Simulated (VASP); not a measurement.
# Al2O3 (P1) in VASP: single point with r2SCAN

Aim: the single point of Al2O3 with r2SCAN.

All numbers are computed with VASP 6.6.1; they aren't measurements. Logs are shortened: lines on timing, memory, paths and dates and some standing lists are left out, and cuts for length are marked.

**1. The cell of the first run**

The typed cell holds 10 atoms: a = 5.130 Å, b = 5.130 Å, c = 5.130 Å, α = 55.28°, β = 55.28°, γ = 55.28°.

**2. Single point, r2SCAN**

POSCAR reads:

```
Al2O3
1.0
    2.3795714516      1.3738462181      4.3316358130
   -2.3795714516      1.3738462181      4.3316358130
    0.0000000000     -2.7476924363      4.3316358130
Al O
4 6
Direct
    0.8519165699      0.8519165699      0.8519165699
    0.6480834301      0.6480834301      0.6480834301
    0.1480834301      0.1480834301      0.1480834301
    0.3519165699      0.3519165699      0.3519165699
    0.0594734954      0.4336622699      0.7634057596
    0.7530879970      0.0464332667      0.4570202612
    0.4467024986      0.7400477683      0.0697912580
    0.9467024986      0.5464332667      0.2634057596
    0.2530879970      0.9336622699      0.5697912580
    0.5594734954      0.2400477683      0.9570202612
```

INCAR.step1 reads:

```
  PREC = Accurate
  ENCUT = 660
  ISMEAR = 0
  SIGMA = 0.05
  LREAL = F
  LASPH = T
  NELM = 120
  NBANDS = 35
  GGA = PE
  ALGO = Normal
  EDIFF = 1E-5
  LWAVE = T
  LCHARG = F
  GGA_COMPAT = F
```

INCAR.step2 reads:

```
  PREC = Accurate
  ENCUT = 660
  EDIFF = 1E-6
  ISMEAR = 0
  SIGMA = 0.05
  LREAL = F
  LASPH = T
  NELM = 120
  ALGO = Normal
  ISIF = 2
  LWAVE = F
  LCHARG = F
  METAGGA = R2SCAN
  LMIXTAU = T
  NBANDS = 35
  ISTART = 1
  GGA_COMPAT = F
```

KPOINTS reads:

```
regular mesh
0
Gamma
  6 6 6
```

Potentials or basis: VASP PAW PBE potentials, release 64 (Al, O).

The run is started by

```sh
cat potpaw_PBE.64/Al/POTCAR potpaw_PBE.64/O/POTCAR > POTCAR
cp INCAR.step1 INCAR
mpirun -np 1 vasp_std > vasp.out
cp INCAR.step2 INCAR
mpirun -np 1 vasp_std > vasp.out
```

OUTCAR:

```text
PREC = Accurate
   ENCUT = 660
   EDIFF = 1E-6
   ISMEAR = 0
   LREAL = F
   LASPH = T
   NELM = 120
   ISIF = 2
   METAGGA = R2SCAN
   ISTART = 1

 ion  position               nearest neighbor table
   1  0.852  0.852  0.852-  10 1.84   9 1.84   6 1.91   8 1.92   7 1.97   5 1.97   2 2.65   3 2.79
                             3 2.79   3 2.79   2 3.22   2 3.22   2 3.22
   2  0.648  0.648  0.648-   9 1.81   8 1.83  10 1.89   6 1.95   7 2.01   5 2.01   1 2.65   4 2.79
                             4 2.79   4 2.79   1 3.22   1 3.22   1 3.22
   3  0.148  0.148  0.148-   5 1.79   6 1.87   7 1.87   8 1.97  10 1.97   9 2.03   4 2.65   1 2.79
                             1 2.79   1 2.79   4 3.22   4 3.22   4 3.22
   4  0.352  0.352  0.352-   7 1.82   5 1.89   6 1.90   8 1.93  10 1.93   9 1.99   3 2.65   2 2.79
                             2 2.79   2 2.79   3 3.22   3 3.22   3 3.22
   5  0.059  0.434  0.763-   3 1.79   4 1.89   1 1.97   2 2.01
   6  0.753  0.046  0.457-   3 1.87   4 1.90   1 1.91   2 1.95
   7  0.447  0.740  0.070-   4 1.82   3 1.87   1 1.97   2 2.01
   8  0.947  0.546  0.263-   2 1.83   1 1.92   4 1.93   3 1.97
   9  0.253  0.934  0.570-   2 1.81   1 1.84   4 1.99   3 2.03
  10  0.559  0.240  0.957-   1 1.84   2 1.89   4 1.93   3 1.97

  LATTYP: Found a trigonal (rhomboedric) cell.
 ALAT       =     5.1296084198
 COS(alpha) =     0.5696130757

  Lattice vectors:

 A1 = (   2.3795714516,   1.3738462181,   4.3316358130)
 A2 = (  -2.3795714516,   1.3738462181,   4.3316358130)
 A3 = (   0.0000000000,  -2.7476924363,   4.3316358130)

Analysis of symmetry for initial positions (statically):
=====================================================================
 Subroutine PRICEL returns:
 Original cell was already a primitive cell.

 Routine SETGRP: Setting up the symmetry group for a
 trigonal (rhombohedral) supercell.

 Subroutine GETGRP returns: Found  1 space group operations
 (whereof  1 operations were pure point group operations)
 out of a pool of 12 trial point group operations.

The static configuration has the point symmetry C_1 .

Analysis of symmetry for dynamics (positions and initial velocities):
=====================================================================
 Subroutine PRICEL returns:
 Original cell was already a primitive cell.

 Routine SETGRP: Setting up the symmetry group for a
 trigonal (rhombohedral) supercell.

 Subroutine GETGRP returns: Found  1 space group operations
 (whereof  1 operations were pure point group operations)
 out of a pool of 12 trial point group operations.

The dynamic configuration has the point symmetry C_1 .

 Subroutine INISYM returns: Found  1 space group operations
 (whereof  1 operations are pure point group operations),
 and found     1 'primitive' translations

----------------------------------------------------------------------------------------

                                     Primitive cell

  volume of cell :      84.9650

  direct lattice vectors                    reciprocal lattice vectors
     2.379571452  1.373846218  4.331635813     0.210121869  0.121313917  0.076953222
    -2.379571452  1.373846218  4.331635813    -0.210121869  0.121313917  0.076953222
     0.000000000 -2.747692436  4.331635813     0.000000000 -0.242627835  0.076953222

  length of vectors
     5.129608420  5.129608420  5.129608420     0.254538926  0.254538926  0.254538926

  position of ions in fractional coordinates (direct lattice)
     0.851916570  0.851916570  0.851916570
     0.648083430  0.648083430  0.648083430
     0.148083430  0.148083430  0.148083430
     0.351916570  0.351916570  0.351916570
     0.059473495  0.433662270  0.763405760
     0.753087997  0.046433267  0.457020261
     0.446702499  0.740047768  0.069791258
     0.946702499  0.546433267  0.263405760
     0.253087997  0.933662270  0.569791258
     0.559473495  0.240047768  0.957020261

  ion indices of the primitive-cell ions
   primitive index   ion index
                 1           1
                 2           2
                 3           3
                 4           4
                 5           5
                 6           6
                 7           7
                 8           8
                 9           9
                10          10

----------------------------------------------------------------------------------------

 KPOINTS: regular mesh

Automatic generation of k-mesh.
 Grid dimensions read from file:
 generate k-points for:    6    6    6

 Generating k-lattice:

  Cartesian coordinates                     Fractional coordinates (reciprocal lattice)
     0.035020311  0.020218986  0.012825537     0.166666667  0.000000000  0.000000000
    -0.035020311  0.020218986  0.012825537     0.000000000  0.166666667  0.000000000
     0.000000000 -0.040437972  0.012825537    -0.000000000 -0.000000000  0.166666667

  Length of vectors
     0.042423154  0.042423154  0.042423154

  Shift w.r.t. Gamma in fractional coordinates (k-lattice)
     0.000000000  0.000000000  0.000000000

 Subroutine IBZKPT returns following result:
 ===========================================

 Found    112 irreducible k-points:

 Following reciprocal coordinates:
            Coordinates               Weight
  0.000000  0.000000  0.000000      1.000000
  0.166667 -0.000000  0.000000      2.000000
 -0.000000  0.166667  0.000000      2.000000
  0.000000  0.000000  0.166667      2.000000
  0.333333  0.000000  0.000000      2.000000
  0.000000  0.333333  0.000000      2.000000
[... 16 lines left out ...]
 -0.166667  0.500000  0.000000      2.000000
  0.166667  0.000000  0.500000      2.000000
 [... further k-points ...]
   k-points           NKPTS =    112   k-points in BZ     NKDIM =    112   number of bands    NBANDS=     35
   number of dos      NEDOS =    301   number of ions     NIONS =     10
   total plane-waves  NPLWV = 110592
   dimension x,y,z NGX =    48 NGY =   48 NGZ =   48
   dimension x,y,z NGXF=    96 NGYF=   96 NGZF=   96
   ions per type =               4   6
   NGX,Y,Z   is equivalent  to a cutoff of  15.56, 15.56, 15.56 a.u.
   NGXF,Y,Z  is equivalent  to a cutoff of  31.11, 31.11, 31.11 a.u.
 SYSTEM =  unknown system
   PREC   = accura    normal or accurate (medium, high low for compatibility)
   ISTART =      1    job   : 0-new  1-cont  2-samecut
   ICHARG =      0    charge: 1-file 2-atom 10-const
   ISPIN  =      1    spin polarized calculation?
   LNONCOLLINEAR =      F non collinear calculations
   LSORBIT =      F    spin-orbit coupling
   LASPH  =      T    aspherical Exc in radial PAW
   ENCUT  =  660.0 eV  48.51 Ry    6.96 a.u.  10.75 10.75 10.75*2*pi/ulx,y,z
   NELM   =    120;   NELMIN=  2; NELMDL=  0     # of ELM steps
   EDIFF  = 0.1E-05   stopping-criterion for ELM
   LREAL  =      F    real-space projection
   EDIFFG = 0.1E-04   stopping-criterion for IOM
   NSW    =      0    number of steps for IOM
   IBRION =     -1    ionic relax: 0-MD 1-quasi-New 2-CG
   NFREE  =      0    steps in history (QN), initial steepest desc. (CG)
   ISIF   =      2    stress and relaxation
   ISYM   =      2    0-nonsym 1-usesym 2-fastsym
   POTIM  = 0.5000    time-step for ionic-motion
   TEBEG  =    0.0;   TEEND  =   0.0 temperature during run
   PSTRESS=    0.0 pullay stress
   NELECT =      48.0000    total number of electrons
   NUPDOWN=      -1.0000    fix difference up-down
   EMIN   =  10.00;   EMAX   =-10.00  energy-range for DOS
   EFERMI =   0.00;   METHOD = LEGACY
   ISMEAR =     0;   SIGMA  =   0.05  broadening in eV -4-tet -1-fermi 0-gaus
   EFERMI_NEDOS =   21; number of points for ismear=-14 and -15
   IALGO  =     38    algorithm
   IMIX   =      4    mixing-type and parameters
     AMIX     =   0.40;   BMIX     =  1.00
     AMIX_MAG =   1.60;   BMIX_MAG =  1.00
  volume/ion in A,a.u.               =       8.50        57.34
  Fermi-wavevector in a.u.,A,eV,Ry     =   1.353345  2.557451 24.919655  1.831543
  Thomas-Fermi vector in A             =   2.480608
   LORBIT       =      0    0 simple, 1 ext, 2 COOP (PROOUT), +10 PAW based schemes
   METAGGA = R2SCAN    functional components
   LHFCALC =     F    Hartree Fock is set to
   AEXX    =    0.0000 exact exchange contribution
   IVDW    =     0    specifies the selected vdW correction
   LEPSILON=     F    determine dielectric tensor
   LRPA    =     F    only Hartree local field effects (RPA)
 non-spin polarized calculation
 Gauss-broadening in eV      SIGMA  =   0.05
  energy-cutoff  :      660.00
  volume of cell :       84.96
 maximum number of plane-waves:      3290
 NGX is ok and might be reduce to    48
   NGX = 21   NGY = 21   NGZ = 21

 number of electron      48.0000000 magnetization

 Free energy of the ion-electron system (eV)
  ---------------------------------------------------
  ext. energy  EPLUGINS =         0.00000000
  ---------------------------------------------------
  free energy    TOTEN  =       -96.21357196 eV

  energy without entropy =      -96.21357196  energy(sigma->0) =      -96.21357196

 E-fermi :   6.0496     XC(G=0): -12.2265

 val. band max:        5.7451724612   @ k =   0.0000   0.0000   0.0000
 cond. band min:      12.8801510279   @ k =   0.0000   0.0000   0.0000
 fundamental gap:      7.1349785666
 Fermi energy:         6.0495597075

 k-point     1 :       0.0000    0.0000    0.0000
  band No.  band energies     occupation
      1     -14.4715      2.00000
      2     -12.1955      2.00000
      3     -11.9115      2.00000
      4     -11.9008      2.00000
      5     -11.5966      2.00000
      6     -11.5919      2.00000
[... 27 lines left out ...]
     34      20.6054      0.00000
     35      21.5369      0.00000

 k-point     2 :       0.1667   -0.0000    0.0000
  band No.  band energies     occupation
      1     -14.3287      2.00000
      2     -12.2652      2.00000
      3     -11.9906      2.00000
      4     -11.9247      2.00000
      5     -11.6673      2.00000
      6     -11.5984      2.00000
[... 828 lines left out ...]
 k-point    24 :       0.1667    0.0000    0.5000
  band No.  band energies     occupation
      1     -13.4682      2.00000
      2     -13.0349      2.00000
      3     -12.1099      2.00000
      4     -12.0071      2.00000
      5     -11.9028      2.00000
      6     -11.6186      2.00000
[... 27 lines left out ...]
     34      20.0690      0.00000
     35      20.2572      0.00000

 [... further k-points ...]

------------------------ aborting loop because EDIFF is reached ----------------------------------------

  FORCE on cell =-STRESS in cart. coord.  units (eV):
  Direction    XX          YY          ZZ          XY          YZ          ZX
  --------------------------------------------------------------------------------------
  -------------------------------------------------------------------------------------
  Total       -0.1416838     -0.1164484     -0.1527641     -0.1464355     -0.2225028      0.1979214
  in kB       -2.6717185     -2.1958573     -2.8806586     -2.7613207     -4.1957149      3.7321868
  external PRESSURE =      -2.5827448 kB  Pullay stress =       0.0000000 kB

 VOLUME and BASIS-vectors are now :
 -----------------------------------------------------------------------------
  energy-cutoff  :      660.00
  volume of cell :       84.96
      direct lattice vectors                 reciprocal lattice vectors
     2.379571452  1.373846218  4.331635813     0.210121869  0.121313917  0.076953222
    -2.379571452  1.373846218  4.331635813    -0.210121869  0.121313917  0.076953222
     0.000000000 -2.747692436  4.331635813     0.000000000 -0.242627835  0.076953222

 POSITION                                       TOTAL-FORCE (eV/Angst)
 -----------------------------------------------------------------------------------
      0.00000     -0.00000     11.07058         0.423846     -0.534421      0.248349
      0.00000     -0.00000      8.42178         0.370651     -0.614385      0.312699
      0.00000     -0.00000      1.92433         0.497896     -0.642662      0.323883
      0.00000     -0.00000      4.57312         0.353529     -0.653739      0.237276
     -0.89041     -1.42011      5.44288        -0.313986      0.641209     -0.402240
      1.68154     -0.15733      5.44288        -0.297700      0.329416     -0.217761
     -0.69804      1.43865      5.44288        -0.270265      0.393710      0.057979
      0.95247      1.32758      7.60870        -0.162900      0.493424     -0.352119
     -1.61948      0.06480      7.60870        -0.359406      0.259275     -0.190877
      0.76010     -1.53118      7.60870        -0.241666      0.328172     -0.017188
 -----------------------------------------------------------------------------------
    total drift:                                0.000059      0.000085     -0.000039

  FREE ENERGIE OF THE ION-ELECTRON SYSTEM (eV)
  ---------------------------------------------------
  free  energy   TOTEN  =       -96.2135719590 eV

  energy  without entropy=      -96.2135719590  energy(sigma->0) =      -96.21357196
```

Run time: 66 min. Hardware: 1 thread of Intel Xeon 8259CL, shared host; peak memory 0.55 GiB.

Results:

```yaml
Free_energy: -96.2136 eV
Pressure: -0.3 GPa
Largest_force: 0.875 eV/Å
Band_gap_on_the_k_mesh: 7.13 eV
```

Forces in eV/Å, atoms in the order of the input:
```
Al   0.424 -0.534  0.248
Al   0.371 -0.614  0.313
Al   0.498 -0.643  0.324
Al   0.354 -0.654  0.237
O   -0.314  0.641 -0.402
O   -0.298  0.329 -0.218
O   -0.270  0.394  0.058
O   -0.163  0.493 -0.352
O   -0.359  0.259 -0.191
O   -0.242  0.328 -0.017
```

Levels at points of the mesh, in eV from the valence-band top:
```
           k point  band 20  band 21  band 22  band 23  band 24  band 25  band 26  band 27  band 28  band 29
(0.00, 0.00, 0.00)    -0.55    -0.53    -0.06    -0.05     0.00     7.14    10.10    11.88    12.57    12.61
(0.50, 0.00, 0.00)    -1.33    -0.99    -0.89    -0.36    -0.23    10.40    10.42    10.57    10.82    12.76
(0.00, 0.50, 0.00)    -1.34    -0.98    -0.93    -0.32    -0.26    10.41    10.41    10.63    10.74    12.76
(0.00, 0.00, 0.50)    -1.35    -0.97    -0.92    -0.33    -0.26    10.40    10.42    10.61    10.75    12.77
(0.50, 0.50, 0.00)    -1.35    -1.08    -0.92    -0.79    -0.26    10.56    10.76    10.89    11.43    12.19
(0.50, 0.00, 0.50)    -1.33    -1.09    -0.91    -0.79    -0.27    10.56    10.76    10.87    11.44    12.20
(0.00, 0.50, 0.50)    -1.34    -1.05    -0.95    -0.76    -0.28    10.57    10.77    10.89    11.43    12.19
(0.50, 0.50, 0.50)    -2.03    -0.46    -0.46    -0.36    -0.35     9.61     9.61    12.12    12.12    13.57
```

Caveat: the cell differs from its parent crystal (all O atoms moved +0.062 Å, as atom 5 towards its neighbour atom 3 (Al) at 1.856 Å); the PAW data sets were made with another functional, which shifts forces and pressure a little. A k mesh can miss the band edges.
